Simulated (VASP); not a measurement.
Input of a VASP 6.6.1 run:

File INCAR:

```
SYSTEM = Re
ALGO = Normal ; EDIFF = 1E-6
ENCUT = 560 ; GGA_COMPAT = .FALSE.
ISIF = 2 ; ISMEAR = -1
LASPH = .TRUE. ; LCHARG = .TRUE.
LELF = .TRUE. ; LREAL = .FALSE.
LVHAR = .TRUE. ; LWAVE = .FALSE.
NBANDS = 22 ; NELM = 120
PREC = Accurate ; SIGMA = 0.08
```

The input KPOINTS:

```
k-points
0
G
  20 20 12
  0 0 0
```

POSCAR

```
Re
1.0
    2.7229246382      0.0000000000      0.0000000000
   -1.3614623191      2.3581219093      0.0000000000
    0.0000000000      0.0000000000      4.3907573671
Re
2
Direct
    0.3333333333      0.6666666667      0.2500000000
    0.6666666667      0.3333333333      0.7500000000
```

Potentials or basis: VASP PAW LDA potentials, release 64 (Re_sv_GW).

The run is started by

```console
$ cat potpaw_LDA.64/Re_sv_GW/POTCAR > POTCAR
$ mpirun -np 1 vasp_std > vasp.out
```

Estimate the pressure.

7.0 GPa.

Estimate the band gap on the k mesh.

zero (bands 15 and 16 overlap by 3.74 eV).

Stress tensor (GPa, compression positive):
```
7.06 0.00 0.00
0.00 7.06 0.00
0.00 0.00 6.96
```

Caveat: the cell stands under pressure; spin-orbit coupling is left out, which moves the levels of the heavy elements.

Run time: the LDA single point behind this (2 atoms in its input) took 3.9 min on one MPI rank of AMD EPYC 7R43 (Zen 3). The host was shared with other jobs, which can slow a run.
